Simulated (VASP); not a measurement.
Input of a VASP 6.6.1 run:

The input INCAR:

```
  PREC = Accurate
  ENCUT = 400
  EDIFF = 1E-6
  ISMEAR = 0
  SIGMA = 0.02
  LREAL = False
  LASPH = True
  NELM = 120
  ALGO = Normal
  ISIF = 2
  LWAVE = False
  LCHARG = True
  LDIPOL = True
  IDIPOL = 3
  DIPOL = 0.5 0.5 0.500
  GGA = PE
  IVDW = 12
  LELF = True
  LVHAR = True
  LVACPOTAV = True
  NBANDS = 12
  GGA_COMPAT = False
  NELMDL = -8
```

The input KPOINTS:

```
Automatic mesh
0
Gamma
  9 9 1
```

The input POSCAR:

```
AsP
1.0
    3.5220000000      0.0000000000      0.0000000000
   -1.7610000000      3.0501414721      0.0000000000
    0.0000000000      0.0000000000     28.0000000000
P As
1 1
Direct
    0.3333333333      0.6666666667      0.5253214286
    0.6666666667      0.3333333333      0.4746785714
```

Potentials or basis: VASP PAW PBE potentials, release 64 (P, As).

Run with:

```console
$ cat potpaw_PBE.64/P/POTCAR potpaw_PBE.64/As/POTCAR > POTCAR
$ mpirun -np 1 vasp_std > vasp.out
```

Q: Predict the dispersion energy per atom.

A: -0.198 eV.

Q: Predict the largest force.

A: 1.477 eV/Å.

Q: Predict the band gap on the k mesh.

A: 1.52 eV (least direct gap 2.32 eV).

Forces on the atoms (eV/Å):
```
P    0.000  0.000 -1.477
As   0.000  0.000  1.477
```

Timing: the PBE+D3(BJ) single point behind this (2 atoms in its input) needed 47 s of wall time on one MPI rank of Intel Xeon Platinum 8488C (Sapphire Rapids). The host was shared with other jobs, which can slow a run.
